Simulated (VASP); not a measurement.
# Al2Si (P1) in VASP: relaxation of cell and atoms with PBE

Aim: the relaxation of cell and atoms of Al2Si with PBE.

All numbers are computed with VASP 6.6.1; they aren't measurements. Logs are shortened: lines on timing, memory, paths and dates and some standing lists are left out, and cuts for length are marked.

## 1. The cell of the first run

The typed cell holds 6 atoms: a = 4.407 Å, b = 4.198 Å, c = 7.451 Å, α = 75.31°, β = 72.61°, γ = 60.18°.

## 2. Relaxation of cell and atoms, PBE

File INCAR:

```
SYSTEM = Al2Si
PREC = Accurate
ENCUT = 600
EDIFF = 1E-6
ISMEAR = 0
SIGMA = 0.2
LREAL = .False.
LASPH = .True.
NELM = 60
ALGO = Fast
ISIF = 3
LWAVE = .False.
LCHARG = .False.
GGA = PE
IBRION = 2
NSW = 80
EDIFFG = -0.025
```

File KPOINTS:

```
Automatic mesh
0
Gamma
  6 6 6
  0 0 0
```

File POSCAR:

```
Al2Si
1.0
   -0.0664365589      3.0987532088      3.1330679281
    2.9883975315      2.9472003765      0.0851162734
   -3.2276676987      6.0485546469     -2.9176795985
Al Si
4 2
Direct
    0.1016422618      0.1257242150      0.6308680648
    0.6529863016      0.6283212917      0.1337260599
    0.7375359498      0.7442283626      0.7486978918
    0.2300784142      0.2793713681      0.2373064048
    0.4251303416      0.3519009230      0.8717720179
    0.8526267311      0.8704538396      0.3776295609
```

Potentials or basis: VASP PAW PBE potentials, release 64 (Al, Si).

The run is started by

```console
$ cat potpaw_PBE.64/Al/POTCAR potpaw_PBE.64/Si/POTCAR > POTCAR
$ mpirun -np 1 vasp_std > vasp.out
```

OUTCAR:

```text
SYSTEM = Al2Si
   PREC = Accurate
   ENCUT = 600
   EDIFF = 1E-6
   ISMEAR = 0
   LREAL = .False.
   LASPH = .True.
   NELM = 60
   ISIF = 3
   GGA = PE
   IBRION = 2
   NSW = 80
   EDIFFG = -0.025

 ion  position               nearest neighbor table
   1  0.102  0.126  0.631-   3 2.50   3 2.63   3 2.74   4 2.78   5 2.80   6 3.06   6 3.06   6 3.07
                             5 3.13   5 3.15
   2  0.653  0.628  0.134-   4 2.47   4 2.59   3 2.73   4 2.74   6 2.81   5 3.03   6 3.07   5 3.11
                             5 3.16   6 3.21
   3  0.738  0.744  0.749-   5 2.49   5 2.49   1 2.50   6 2.62   1 2.63   2 2.73   1 2.74   5 2.94

   4  0.230  0.279  0.237-   2 2.47   6 2.49   2 2.59   5 2.59   2 2.74   6 2.77   6 2.77   1 2.78

   5  0.425  0.352  0.872-   3 2.49   3 2.49   4 2.59   1 2.80   3 2.94   2 3.03   2 3.11   1 3.13
                             1 3.15   2 3.16
   6  0.853  0.870  0.378-   4 2.49   3 2.62   4 2.77   4 2.77   2 2.81   1 3.06   1 3.06   1 3.07
                             2 3.07   2 3.21

  Warning from LATTYP: Got some problem with cell dimensions!
  Tried to take original basis but could not verify dimensions!
  LATTYP: Found a triclinic cell.
 ALAT       =     4.1980655838
 B/A-ratio  =     2.0693247176
 C/A-ratio  =     1.0285652443
 COS(alpha) =     0.0022572906
 COS(beta)  =     0.4646597599
 COS(gamma) =     0.5180287562

  Lattice vectors:

 A1 = (   2.9883975315,   2.9472003765,   0.0851162734)
 A2 = (   6.1496286713,  -0.0026010616,   6.1358638000)
 A3 = (   3.0548340904,  -0.1515528323,  -3.0479516547)

Analysis of symmetry for initial positions (statically):
=====================================================================
 Subroutine PRICEL returns:
 Original cell was already a primitive cell.

 Routine SETGRP: Setting up the symmetry group for a
 triclinic supercell.

 Subroutine GETGRP returns: Found  1 space group operations
 (whereof  1 operations were pure point group operations)
 out of a pool of  2 trial point group operations.

The static configuration has the point symmetry C_1 .

Analysis of symmetry for dynamics (positions and initial velocities):
=====================================================================
 Subroutine PRICEL returns:
 Original cell was already a primitive cell.

 Routine SETGRP: Setting up the symmetry group for a
 triclinic supercell.

 Subroutine GETGRP returns: Found  1 space group operations
 (whereof  1 operations were pure point group operations)
 out of a pool of  2 trial point group operations.

The dynamic configuration has the point symmetry C_1 .

 Subroutine INISYM returns: Found  1 space group operations
 (whereof  1 operations are pure point group operations),
 and found     1 'primitive' translations

----------------------------------------------------------------------------------------

                                     Primitive cell

  volume of cell :     113.2081

  direct lattice vectors                    reciprocal lattice vectors
    -0.066436559  3.098753209  3.133067928    -0.080505002  0.074592373  0.243693462
     2.988397531  2.947200377  0.085116273     0.247258864  0.091038931 -0.084798721
    -3.227667699  6.048554647 -2.917679598    -0.079234844  0.082754757 -0.083528562

  length of vectors
     4.407130575  4.198065584  7.450886278     0.267266872  0.276795693  0.141786921

  position of ions in fractional coordinates (direct lattice)
     0.101642262  0.125724215  0.630868065
     0.652986302  0.628321292  0.133726060
     0.737535950  0.744228363  0.748697892
     0.230078414  0.279371368  0.237306405
     0.425130342  0.351900923  0.871772018
     0.852626731  0.870453840  0.377629561

  ion indices of the primitive-cell ions
   primitive index   ion index
                 1           1
                 2           2
                 3           3
                 4           4
                 5           5
                 6           6

----------------------------------------------------------------------------------------

 KPOINTS: Automatic mesh

Automatic generation of k-mesh.
 Grid dimensions read from file:
 generate k-points for:    6    6    6

 Generating k-lattice:

  Cartesian coordinates                     Fractional coordinates (reciprocal lattice)
    -0.013417500  0.012432062  0.040615577     0.166666667  0.000000000  0.000000000
     0.041209811  0.015173155 -0.014133120     0.000000000  0.166666667 -0.000000000
    -0.013205807  0.013792460 -0.013921427     0.000000000 -0.000000000  0.166666667

  Length of vectors
     0.044544479  0.046132616  0.023631154

  Shift w.r.t. Gamma in fractional coordinates (k-lattice)
     0.000000000  0.000000000  0.000000000

 Subroutine IBZKPT returns following result:
 ===========================================

 Found    112 irreducible k-points:

 Following reciprocal coordinates:
            Coordinates               Weight
  0.000000  0.000000  0.000000      1.000000
  0.166667 -0.000000  0.000000      2.000000
  0.333333 -0.000000 -0.000000      2.000000
  0.500000 -0.000000  0.000000      1.000000
 -0.000000  0.166667  0.000000      2.000000
  0.166667  0.166667  0.000000      2.000000
[... 16 lines left out ...]
  0.333333 -0.000000  0.166667      2.000000
  0.500000 -0.000000  0.166667      2.000000
 [... further k-points ...]
   k-points           NKPTS =    112   k-points in BZ     NKDIM =    112   number of bands    NBANDS=     14
   number of dos      NEDOS =    301   number of ions     NIONS =      6
   total plane-waves  NPLWV =  77760
   dimension x,y,z NGX =    36 NGY =   36 NGZ =   60
   dimension x,y,z NGXF=    72 NGYF=   72 NGZF=  120
   ions per type =               4   2
   NGX,Y,Z   is equivalent  to a cutoff of  13.58, 14.26, 13.39 a.u.
   NGXF,Y,Z  is equivalent  to a cutoff of  27.16, 28.51, 26.77 a.u.
 SYSTEM =  Al2Si
   PREC   = accura    normal or accurate (medium, high low for compatibility)
   ISTART =      0    job   : 0-new  1-cont  2-samecut
   ICHARG =      2    charge: 1-file 2-atom 10-const
   ISPIN  =      1    spin polarized calculation?
   LNONCOLLINEAR =      F non collinear calculations
   LSORBIT =      F    spin-orbit coupling
   LASPH  =      T    aspherical Exc in radial PAW
   ENCUT  =  600.0 eV  44.10 Ry    6.64 a.u.   8.80  8.38 14.88*2*pi/ulx,y,z
   NELM   =     60;   NELMIN=  2; NELMDL= -5     # of ELM steps
   EDIFF  = 0.1E-05   stopping-criterion for ELM
   LREAL  =      F    real-space projection
   EDIFFG = -.3E-01   stopping-criterion for IOM
   NSW    =     80    number of steps for IOM
   IBRION =      2    ionic relax: 0-MD 1-quasi-New 2-CG
   NFREE  =      1    steps in history (QN), initial steepest desc. (CG)
   ISIF   =      3    stress and relaxation
   ISYM   =      2    0-nonsym 1-usesym 2-fastsym
   POTIM  = 0.5000    time-step for ionic-motion
   TEBEG  =    0.0;   TEEND  =   0.0 temperature during run
   PSTRESS=    0.0 pullay stress
   NELECT =      20.0000    total number of electrons
   NUPDOWN=      -1.0000    fix difference up-down
   EMIN   =  10.00;   EMAX   =-10.00  energy-range for DOS
   EFERMI =   0.00;   METHOD = LEGACY
   ISMEAR =     0;   SIGMA  =   0.20  broadening in eV -4-tet -1-fermi 0-gaus
   EFERMI_NEDOS =   21; number of points for ismear=-14 and -15
   IALGO  =     68    algorithm
   IMIX   =      4    mixing-type and parameters
     AMIX     =   0.40;   BMIX     =  1.00
     AMIX_MAG =   1.60;   BMIX_MAG =  1.00
  volume/ion in A,a.u.               =      18.87       127.33
  Fermi-wavevector in a.u.,A,eV,Ry     =   0.918598  1.735899 11.480909  0.843823
  Thomas-Fermi vector in A             =   2.043698
   LORBIT       =      0    0 simple, 1 ext, 2 COOP (PROOUT), +10 PAW based schemes
   GGA     = PE    functional components
   LHFCALC =     F    Hartree Fock is set to
   AEXX    =    0.0000 exact exchange contribution
   IVDW    =     0    specifies the selected vdW correction
   LEPSILON=     F    determine dielectric tensor
   LRPA    =     F    only Hartree local field effects (RPA)
 conjugate gradient relaxation of ions
 non-spin polarized calculation
 RMM-DIIS sequential band-by-band and
 Gauss-broadening in eV      SIGMA  =   0.20
  energy-cutoff  :      600.00
  volume of cell :      113.21
 maximum number of plane-waves:      3804
   NGX = 17   NGY = 17   NGZ = 29

--------------------------------------- Ionic step        1  -------------------------------------------

 number of electron      20.0000000 magnetization

 Free energy of the ion-electron system (eV)
  ---------------------------------------------------
  ext. energy  EPLUGINS =         0.00000000
  ---------------------------------------------------
  free energy    TOTEN  =       -23.83110960 eV

  energy without entropy =      -23.78716318  energy(sigma->0) =      -23.80913639

------------------------ aborting loop because EDIFF is reached ----------------------------------------

  FORCE on cell =-STRESS in cart. coord.  units (eV):
  Direction    XX          YY          ZZ          XY          YZ          ZX
  --------------------------------------------------------------------------------------
  -------------------------------------------------------------------------------------
  Total        1.4730379      1.3315371      1.3825674      1.5214946     -0.7834873     -1.7721782
  in kB       20.8471683     18.8445790     19.5667842     21.5329517    -11.0883036    -25.0807515
  external PRESSURE =      19.7528438 kB  Pullay stress =       0.0000000 kB
[... 101 lines left out ...]
  FREE ENERGIE OF THE ION-ELECTRON SYSTEM (eV)
  ---------------------------------------------------
  free  energy   TOTEN  =       -24.0293562113 eV

  energy  without entropy=      -23.9851203810  energy(sigma->0) =      -24.00723830

[... ionic steps 4 to 41 ...]

--------------------------------------- Ionic step       42  -------------------------------------------

 number of electron      20.0000000 magnetization

------------------------ aborting loop because EDIFF is reached ----------------------------------------

  FORCE on cell =-STRESS in cart. coord.  units (eV):
  Direction    XX          YY          ZZ          XY          YZ          ZX
  --------------------------------------------------------------------------------------
  -------------------------------------------------------------------------------------
  Total        0.0817798     -0.0061078      0.0426531      0.0158143      0.0253941      0.0177314
  in kB        1.1626332     -0.0868328      0.6063832      0.2248263      0.3610187      0.2520811
  external PRESSURE =       0.5607279 kB  Pullay stress =       0.0000000 kB
[... 65 lines left out ...]
  energy  without entropy=      -24.6780138769  energy(sigma->0) =      -24.69420329

--------------------------------------- Ionic step       44  -------------------------------------------

 number of electron      20.0000000 magnetization

 Free energy of the ion-electron system (eV)
  ---------------------------------------------------
  ext. energy  EPLUGINS =         0.00000000
  ---------------------------------------------------
  free energy    TOTEN  =       -24.71065357 eV

  energy without entropy =      -24.67844859  energy(sigma->0) =      -24.69455108

 E-fermi :   6.5589     XC(G=0):  -9.6825

 val. band max:        6.5560777878   @ k =   0.3333   0.3333  -0.0000
 cond. band min:       6.5814885208   @ k =  -0.1667   0.5000   0.3333
 fundamental gap:      0.0254107330
 Fermi energy:         6.5588709173

 k-point     1 :       0.0000    0.0000    0.0000
  band No.  band energies     occupation
      1      -4.6331      2.00000
      2      -2.2430      2.00000
      3      -0.4055      2.00000
      4       3.3127      2.00000
      5       3.4461      2.00000
      6       3.8101      2.00000
      7       4.6455      2.00000
      8       5.2575      2.00000
      9       6.3962      1.74995
     10       6.4390      1.60351
     11       7.0818      0.00022
     12       7.2431      0.00000
     13       8.3509      0.00000
     14       8.4308      0.00000
[... 375 lines left out ...]
 k-point    24 :       0.5000   -0.0000    0.1667
  band No.  band energies     occupation
      1      -3.1050      2.00000
      2      -2.4352      2.00000
      3      -1.1253      2.00000
      4       0.0741      2.00000
      5       1.5799      2.00000
      6       3.8229      2.00000
      7       4.4174      2.00000
      8       5.1150      2.00000
      9       5.2591      2.00000
     10       7.2578      0.00000
     11       7.4535      0.00000
     12       9.0767      0.00000
     13      10.0698      0.00000
     14      10.5105      0.00000

 [... further k-points ...]
[... 5 lines left out ...]
  --------------------------------------------------------------------------------------
  -------------------------------------------------------------------------------------
  Total        0.0010655      0.0166484     -0.0011930      0.0090144      0.0010485      0.0037915
  in kB        0.0151398      0.2365497     -0.0169507      0.1280811      0.0148978      0.0538712
  external PRESSURE =       0.0782462 kB  Pullay stress =       0.0000000 kB
[... 21 lines left out ...]
  FREE ENERGIE OF THE ION-ELECTRON SYSTEM (eV)
  ---------------------------------------------------
  free  energy   TOTEN  =       -24.7106535669 eV

  energy  without entropy=      -24.6784485904  energy(sigma->0) =      -24.69455108

 reached required accuracy - stopping structural energy minimisation
```

Run time: 50 min. Hardware: 1 thread of AMD EPYC 9R45 (Zen 5), shared host; peak memory 0.39 GiB.

Results:

* Free energy: -24.7107 eV
* Relaxed volume: 18.79 Å³/atom
* Relaxed cell: a = 4.780 Å, b = 3.941 Å, c = 7.309 Å, α = 74.34°, β = 64.81°, γ = 65.65°
* Space group after relaxing (to 0.1 Å): P1 (No. 1)
* Energy gained by relaxing: 146.6 meV/atom
* Ionic steps: 44
* Pressure after relaxing: 0.0 GPa
* Largest force after relaxing: 0.017 eV/Å
* Band gap on the k mesh: zero (bands 10 and 11 overlap by 2.44 eV)

Forces on the atoms (eV/Å):
```
Al  -0.005  0.004 -0.013
Al  -0.005 -0.016  0.001
Al   0.010 -0.004  0.002
Al  -0.006  0.002  0.012
Si  -0.001  0.006  0.008
Si   0.008  0.009 -0.011
```

The path:
| step | energy change (eV) | largest force (eV/Å) | pressure (GPa) | volume (Å³) |
| --- | --- | --- | --- | --- |
| 1 | 0.0000 | 1.0671 | 1.98 | 113.21 |
| 3 | -0.1982 | 0.4589 | -1.60 | 118.19 |
| 5 | -0.2599 | 0.4236 | 0.91 | 112.98 |
| 7 | -0.3133 | 0.1828 | 0.30 | 113.82 |
| 9 | -0.3242 | 0.1375 | -0.30 | 114.80 |
| 11 | -0.3337 | 0.1981 | -0.73 | 115.47 |
| 13 | -0.3776 | 0.3797 | 0.28 | 113.11 |
| 15 | -0.3883 | 0.4775 | 0.78 | 112.18 |
| 17 | -0.3905 | 0.5452 | 1.12 | 111.62 |
| 19 | -0.4067 | 0.5897 | 1.23 | 111.44 |
| 21 | -0.4327 | 0.6265 | 1.21 | 111.56 |
| 23 | -0.4968 | 0.3089 | -1.23 | 115.48 |
| 25 | -0.5457 | 0.2453 | 0.34 | 112.89 |
| 27 | -0.5715 | 0.2606 | 0.50 | 112.63 |
| 29 | -0.6363 | 0.3580 | -0.18 | 113.65 |
| 31 | -0.6521 | 1.0684 | -1.02 | 115.51 |
| 33 | -0.7730 | 0.6581 | -0.65 | 114.08 |
| 35 | -0.8089 | 0.4601 | 0.10 | 112.88 |
| 37 | -0.8576 | 0.2022 | -0.18 | 113.19 |
| 39 | -0.8756 | 0.1431 | 0.15 | 112.61 |
| 41 | -0.8784 | 0.0423 | -0.20 | 113.09 |
| 43 | -0.8793 | 0.0356 | 0.07 | 112.68 |
| 44 | -0.8795 | 0.0166 | 0.01 | 112.76 |

Final structure:
```
Al Si
1.0
    -0.49082    3.35146    3.37237
     2.81401    2.75931   -0.02916
    -3.29075    6.15097   -2.18206
Al Si
4 2
Direct
  0.21311 0.06070 0.63988
  0.71641 0.58203 0.14573
  0.73640 0.74092 0.75216
  0.24843 0.26833 0.24468
  0.28801 0.41537 0.85697
  0.79763 0.93265 0.36058
```

The gap in the log of VASP goes by the Fermi energy; the results here count the filled bands.